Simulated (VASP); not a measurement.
Wanted: the native input for a VASP 6.6.1 run.

```
Task                   : single point
Functional             : PBE
Potentials or basis    : VASP PAW PBE potentials, release 64 (Al, N)
Cutoff                 : 520 eV
k mesh                 : 6 × 6 × 1
Occupations            : gaussian, width 0.01 eV
Spin                   : no spin polarisation
Dipole correction      : yes
Further INCAR settings : ALGO = Normal; EDIFF = 1e-06; NBANDS = 11; NELMDL = -8
```

The structure of AlN lies in POSCAR:

```
AlN
1.0
    3.1042429542      0.0000000000      0.0000000000
   -1.5521214771      2.6883532579      0.0000000000
    0.0000000000      0.0000000000     24.6000000000
Al N
1 1
Direct
    0.3333333333      0.6666666667      0.3333333333
    0.6666666667      0.3333333333      0.3333333333
```

The input as run:

INCAR

```
SYSTEM = AlN
PREC = Accurate ; ENCUT = 520
EDIFF = 1E-6 ; ISMEAR = 0
SIGMA = 0.01 ; LREAL = .False.
LASPH = .True. ; NELM = 120
ALGO = Normal ; ISIF = 2
LWAVE = .False. ; LCHARG = .False.
LDIPOL = .True. ; IDIPOL = 3
DIPOL = 0.5 0.5 0.333 ; GGA = PE
NBANDS = 11 ; GGA_COMPAT = .False.
NELMDL = -8
```

KPOINTS

```
Automatic mesh
0
Gamma
  6 6 1
  0 0 0
```

Potentials or basis: VASP PAW PBE potentials, release 64 (Al, N).

Run with:

```sh
$ cat potpaw_PBE.64/Al/POTCAR potpaw_PBE.64/N/POTCAR > POTCAR
$ mpirun -np 1 vasp_std > vasp.out
```

Results of the run:

- Band gap on the k mesh: 2.97 eV (least direct gap 3.66 eV)

Wall time 24 s on 1 thread of Intel(R) Xeon(R) Processor (Emerald Rapids), with other jobs on the host, peak memory 0.3 GiB.
